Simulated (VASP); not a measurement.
# Si (Fd-3m) in VASP: a series of runs

Si is run at these levels: PBE+D3(BJ); tasks: single point, relaxation of cell and atoms.

All numbers are computed with VASP 6.6.1; they aren't measurements. Logs are shortened: lines on timing, memory, paths and dates and some standing lists are left out, and cuts for length are marked.

### 1 The cell of the first run

Symmetry: Fd-3m, No. 227, cubic system. Conventional cell: a = 5.421 Å, b = 5.421 Å, c = 5.421 Å, α = 90.00°, β = 90.00°, γ = 90.00°. Within 3.1 Å of Si (site symmetry -43m) lie 4 Si at 2.35 Å.

### 2 Single point, PBE+D3(BJ)

INCAR

```
SYSTEM = Si
ALGO = Normal
EDIFF = 1E-6
ENCUT = 500
GGA = PE
GGA_COMPAT = .False.
ISIF = 2
ISMEAR = 0
IVDW = 12
LASPH = .True.
LCHARG = .False.
LREAL = .False.
LWAVE = .False.
NBANDS = 11
NELM = 120
PREC = Accurate
SIGMA = 0.02
```

KPOINTS

```
k-points
0
Gamma
  10 10 10
  0 0 0
```

POSCAR

```
Si
1.0
    0.0000000000      2.7107384814      2.7107384814
    2.7107384814      0.0000000000      2.7107384814
    2.7107384814      2.7107384814      0.0000000000
Si
2
Direct
    0.0000000000      0.0000000000      0.0000000000
    0.2500000000      0.2500000000      0.2500000000
```

Potentials or basis: VASP PAW PBE potentials, release 64 (Si).

The run is started by

```
> cat potpaw_PBE.64/Si/POTCAR > POTCAR
> mpirun -np 1 vasp_std > vasp.out
```

OUTCAR:

```text
SYSTEM = Si
   EDIFF = 1E-6
   ENCUT = 500
   GGA = PE
   ISIF = 2
   ISMEAR = 0
   IVDW = 12
   LASPH = .True.
   LREAL = .False.
   NELM = 120
   PREC = Accurate
 IVDW          = 12

 ion  position               nearest neighbor table
   1  0.000  0.000  0.000-   2 2.35   2 2.35   2 2.35   2 2.35
   2  0.250  0.250  0.250-   1 2.35   1 2.35   1 2.35   1 2.35

  LATTYP: Found a face centered cubic cell.
 ALAT       =     5.4214769628

  Lattice vectors:

 A1 = (   0.0000000000,   2.7107384814,   2.7107384814)
 A2 = (   2.7107384814,   0.0000000000,   2.7107384814)
 A3 = (   2.7107384814,   2.7107384814,   0.0000000000)

Analysis of symmetry for initial positions (statically):
=====================================================================
 Subroutine PRICEL returns:
 Original cell was already a primitive cell.

 Routine SETGRP: Setting up the symmetry group for a
 face centered cubic supercell.

 Subroutine GETGRP returns: Found 48 space group operations
 (whereof 24 operations were pure point group operations)
 out of a pool of 48 trial point group operations.

The static configuration has the point symmetry T_d .
 The point group associated with its full space group is O_h .

Analysis of symmetry for dynamics (positions and initial velocities):
=====================================================================
 Subroutine PRICEL returns:
 Original cell was already a primitive cell.

 Routine SETGRP: Setting up the symmetry group for a
 face centered cubic supercell.

 Subroutine GETGRP returns: Found 48 space group operations
 (whereof 24 operations were pure point group operations)
 out of a pool of 48 trial point group operations.

The dynamic configuration has the point symmetry T_d .
 The point group associated with its full space group is O_h .

 Subroutine INISYM returns: Found 48 space group operations
 (whereof 24 operations are pure point group operations),
 and found     1 'primitive' translations

----------------------------------------------------------------------------------------

                                     Primitive cell

  volume of cell :      39.8376

  direct lattice vectors                    reciprocal lattice vectors
     0.000000000  2.710738481  2.710738481    -0.184451582  0.184451582  0.184451582
     2.710738481  0.000000000  2.710738481     0.184451582 -0.184451582  0.184451582
     2.710738481  2.710738481  0.000000000     0.184451582  0.184451582 -0.184451582

  length of vectors
     3.833563124  3.833563124  3.833563124     0.319479511  0.319479511  0.319479511

  position of ions in fractional coordinates (direct lattice)
     0.000000000  0.000000000  0.000000000
     0.250000000  0.250000000  0.250000000

  ion indices of the primitive-cell ions
   primitive index   ion index
                 1           1
                 2           2

----------------------------------------------------------------------------------------

 KPOINTS: k-points

Automatic generation of k-mesh.
 Grid dimensions read from file:
 generate k-points for:   10   10   10

 Generating k-lattice:

  Cartesian coordinates                     Fractional coordinates (reciprocal lattice)
    -0.018445158  0.018445158  0.018445158     0.100000000  0.000000000  0.000000000
     0.018445158 -0.018445158  0.018445158     0.000000000  0.100000000  0.000000000
     0.018445158  0.018445158 -0.018445158     0.000000000  0.000000000  0.100000000

  Length of vectors
     0.031947951  0.031947951  0.031947951

  Shift w.r.t. Gamma in fractional coordinates (k-lattice)
     0.000000000  0.000000000  0.000000000

 Subroutine IBZKPT returns following result:
 ===========================================

 Found     47 irreducible k-points:

 Following reciprocal coordinates:
            Coordinates               Weight
  0.000000  0.000000  0.000000      1.000000
  0.100000  0.000000  0.000000      8.000000
  0.200000  0.000000  0.000000      8.000000
  0.300000  0.000000  0.000000      8.000000
  0.400000  0.000000  0.000000      8.000000
  0.500000  0.000000  0.000000      4.000000
[... 16 lines left out ...]
  0.300000  0.300000  0.000000      6.000000
  0.400000  0.300000  0.000000     24.000000
 [... further k-points ...]
   k-points           NKPTS =     47   k-points in BZ     NKDIM =     47   number of bands    NBANDS=     11
   number of dos      NEDOS =    301   number of ions     NIONS =      2
   total plane-waves  NPLWV =  21952
   dimension x,y,z NGX =    28 NGY =   28 NGZ =   28
   dimension x,y,z NGXF=    56 NGYF=   56 NGZF=   56
   ions per type =               2
   NGX,Y,Z   is equivalent  to a cutoff of  12.14, 12.14, 12.14 a.u.
   NGXF,Y,Z  is equivalent  to a cutoff of  24.28, 24.28, 24.28 a.u.
 SYSTEM =  Si
   PREC   = accura    normal or accurate (medium, high low for compatibility)
   ISTART =      0    job   : 0-new  1-cont  2-samecut
   ICHARG =      2    charge: 1-file 2-atom 10-const
   ISPIN  =      1    spin polarized calculation?
   LNONCOLLINEAR =      F non collinear calculations
   LSORBIT =      F    spin-orbit coupling
   LASPH  =      T    aspherical Exc in radial PAW
   ENCUT  =  500.0 eV  36.75 Ry    6.06 a.u.   6.99  6.99  6.99*2*pi/ulx,y,z
   NELM   =    120;   NELMIN=  2; NELMDL= -5     # of ELM steps
   EDIFF  = 0.1E-05   stopping-criterion for ELM
   LREAL  =      F    real-space projection
   EDIFFG = 0.1E-04   stopping-criterion for IOM
   NSW    =      0    number of steps for IOM
   IBRION =     -1    ionic relax: 0-MD 1-quasi-New 2-CG
   NFREE  =      0    steps in history (QN), initial steepest desc. (CG)
   ISIF   =      2    stress and relaxation
   ISYM   =      2    0-nonsym 1-usesym 2-fastsym
   POTIM  = 0.5000    time-step for ionic-motion
   TEBEG  =    0.0;   TEEND  =   0.0 temperature during run
   PSTRESS=    0.0 pullay stress
   NELECT =       8.0000    total number of electrons
   NUPDOWN=      -1.0000    fix difference up-down
   EMIN   =  10.00;   EMAX   =-10.00  energy-range for DOS
   EFERMI =   0.00;   METHOD = LEGACY
   ISMEAR =     0;   SIGMA  =   0.02  broadening in eV -4-tet -1-fermi 0-gaus
   EFERMI_NEDOS =   21; number of points for ismear=-14 and -15
   IALGO  =     38    algorithm
   IMIX   =      4    mixing-type and parameters
     AMIX     =   0.40;   BMIX     =  1.00
     AMIX_MAG =   1.60;   BMIX_MAG =  1.00
  volume/ion in A,a.u.               =      19.92       134.42
  Fermi-wavevector in a.u.,A,eV,Ry     =   0.958680  1.811643 12.504682  0.919068
  Thomas-Fermi vector in A             =   2.087809
   LORBIT       =      0    0 simple, 1 ext, 2 COOP (PROOUT), +10 PAW based schemes
   GGA     = PE    functional components
   LHFCALC =     F    Hartree Fock is set to
   AEXX    =    0.0000 exact exchange contribution
   IVDW    =    12    specifies the selected vdW correction
   LEPSILON=     F    determine dielectric tensor
   LRPA    =     F    only Hartree local field effects (RPA)
 non-spin polarized calculation
 Gauss-broadening in eV      SIGMA  =   0.02
  energy-cutoff  :      500.00
  volume of cell :       39.84
 maximum number of plane-waves:      1031
   NGX = 13   NGY = 13   NGZ = 13

 number of electron       8.0000001 magnetization

 Free energy of the ion-electron system (eV)
  ---------------------------------------------------
  ext. energy  EPLUGINS =         0.00000000
  ---------------------------------------------------
  free energy    TOTEN  =       -10.84132931 eV

  energy without entropy =      -10.84132931  energy(sigma->0) =      -10.84132931

 E-fermi :   6.0275     XC(G=0):  -9.4292

 val. band max:        5.8775281478   @ k =   0.0000   0.0000   0.0000
 cond. band min:       6.4503125894   @ k =   0.4000   0.4000   0.0000
 fundamental gap:      0.5727844416
 Fermi energy:         6.0275203776

 k-point     1 :       0.0000    0.0000    0.0000
  band No.  band energies     occupation
      1      -6.1150      2.00000
      2       5.8775      2.00000
      3       5.8775      2.00000
      4       5.8775      2.00000
      5       8.4454      0.00000
      6       8.4454      0.00000
      7       8.4454      0.00000
      8       9.3103      0.00000
      9      13.6002      0.00000
     10      13.6002      0.00000
     11      13.8574      0.00000

 k-point     2 :       0.1000    0.0000    0.0000
  band No.  band energies     occupation
      1      -5.9835      2.00000
      2       4.7331      2.00000
      3       5.6784      2.00000
      4       5.6784      2.00000
      5       8.4669      0.00000
      6       8.7389      0.00000
      7       8.7389      0.00000
      8      10.2205      0.00000
      9      13.2425      0.00000
     10      13.2425      0.00000
     11      14.3973      0.00000

 k-point     3 :       0.2000    0.0000    0.0000
  band No.  band energies     occupation
      1      -5.5952      2.00000
      2       2.8656      2.00000
      3       5.2965      2.00000
      4       5.2965      2.00000
      5       8.1180      0.00000
      6       9.2479      0.00000
      7       9.2479      0.00000
      8      11.9791      0.00000
      9      12.9278      0.00000
     10      12.9278      0.00000
     11      15.0480      0.00000

 k-point     4 :       0.3000    0.0000    0.0000
  band No.  band energies     occupation
      1      -4.9768      2.00000
      2       1.0728      2.00000
      3       4.9608      2.00000
      4       4.9608      2.00000
      5       7.7574      0.00000
      6       9.4147      0.00000
      7       9.4147      0.00000
      8      13.4778      0.00000
      9      13.4778      0.00000
     10      13.5501      0.00000
     11      14.8181      0.00000

 k-point     5 :       0.4000    0.0000    0.0000
  band No.  band energies     occupation
      1      -4.2256      2.00000
      2      -0.4099      2.00000
      3       4.7481      2.00000
      4       4.7481      2.00000
      5       7.5182      0.00000
      6       9.2931      0.00000
      7       9.2931      0.00000
      8      13.7288      0.00000
      9      14.8763      0.00000
     10      14.8763      0.00000
     11      16.0253      0.00000
[... 211 lines left out ...]
 k-point    21 :      -0.3000    0.2000    0.0000
  band No.  band energies     occupation
      1      -4.0381      2.00000
      2       0.1544      2.00000
      3       2.4110      2.00000
      4       4.5577      2.00000
      5       8.3404      0.00000
      6      10.4175      0.00000
      7      10.5029      0.00000
      8      12.6221      0.00000
      9      12.6988      0.00000
     10      15.4666      0.00000
     11      17.8239      0.00000

 k-point    22 :      -0.2000    0.2000    0.0000
  band No.  band energies     occupation
      1      -4.7599      2.00000
      2       1.3990      2.00000
      3       2.8641      2.00000
      4       5.0304      2.00000
      5       8.7842      0.00000
      6       9.8809      0.00000
      7      10.1989      0.00000
      8      11.6446      0.00000
      9      11.9891      0.00000
     10      16.6338      0.00000
     11      16.7132      0.00000

 k-point    23 :       0.3000    0.3000    0.0000
  band No.  band energies     occupation
      1      -4.5588      2.00000
      2       1.4633      2.00000
      3       3.6397      2.00000
      4       3.6397      2.00000
      5       6.7344      0.00000
      6       8.2871      0.00000
      7      12.5511      0.00000
      8      12.5511      0.00000
      9      15.0662      0.00000
     10      15.3454      0.00000
     11      18.3925      0.00000

 k-point    24 :       0.4000    0.3000    0.0000
  band No.  band energies     occupation
      1      -3.9430      2.00000
      2       0.4534      2.00000
      3       3.0100      2.00000
      4       3.4343      2.00000
      5       6.9223      0.00000
      6       8.1178      0.00000
      7      12.8598      0.00000
      8      12.9681      0.00000
      9      16.3637      0.00000
     10      16.7117      0.00000
     11      18.0748      0.00000

 [... further k-points ...]

------------------------ aborting loop because EDIFF is reached ----------------------------------------

 Edisp (eV)   -0.63150

 E8    (eV) :    -0.2619

  FORCE on cell =-STRESS in cart. coord.  units (eV):
  Direction    XX          YY          ZZ          XY          YZ          ZX
  --------------------------------------------------------------------------------------
  -------------------------------------------------------------------------------------
  Total      -0.01929    -0.01929    -0.01929     0.00000     0.00000    -0.00000
  in kB      -0.77567    -0.77567    -0.77567     0.00000     0.00000    -0.00000
  external pressure =       -0.78 kB  Pullay stress =        0.00 kB

 VOLUME and BASIS-vectors are now :
 -----------------------------------------------------------------------------
  energy-cutoff  :      500.00
  volume of cell :       39.84
      direct lattice vectors                 reciprocal lattice vectors
     0.000000000  2.710738481  2.710738481    -0.184451582  0.184451582  0.184451582
     2.710738481  0.000000000  2.710738481     0.184451582 -0.184451582  0.184451582
     2.710738481  2.710738481  0.000000000     0.184451582  0.184451582 -0.184451582

 POSITION                                       TOTAL-FORCE (eV/Angst)
 -----------------------------------------------------------------------------------
      0.00000      0.00000      0.00000         0.000000      0.000000      0.000000
      1.35537      1.35537      1.35537        -0.000000     -0.000000     -0.000000
 -----------------------------------------------------------------------------------
    total drift:                                0.000000      0.000000     -0.000000

  FREE ENERGIE OF THE ION-ELECTRON SYSTEM (eV)
  ---------------------------------------------------
  free  energy   TOTEN  =       -11.4728300510 eV

  energy  without entropy=      -11.4728300510  energy(sigma->0) =      -11.47283005
```

Run time: 9.3 s. Hardware: 1 thread of Intel Xeon 8481C, shared host; peak memory 0.16 GiB.

What came out:

```yaml
Free_energy: -11.4728 eV
Pressure: -0.1 GPa
Band_gap_on_the_k_mesh: 0.57 eV (least direct gap 2.57 eV)
Dispersion_energy_per_atom: -0.316 eV
```

A k mesh can miss the band edges.

(Part 1 of 2 ends here.)
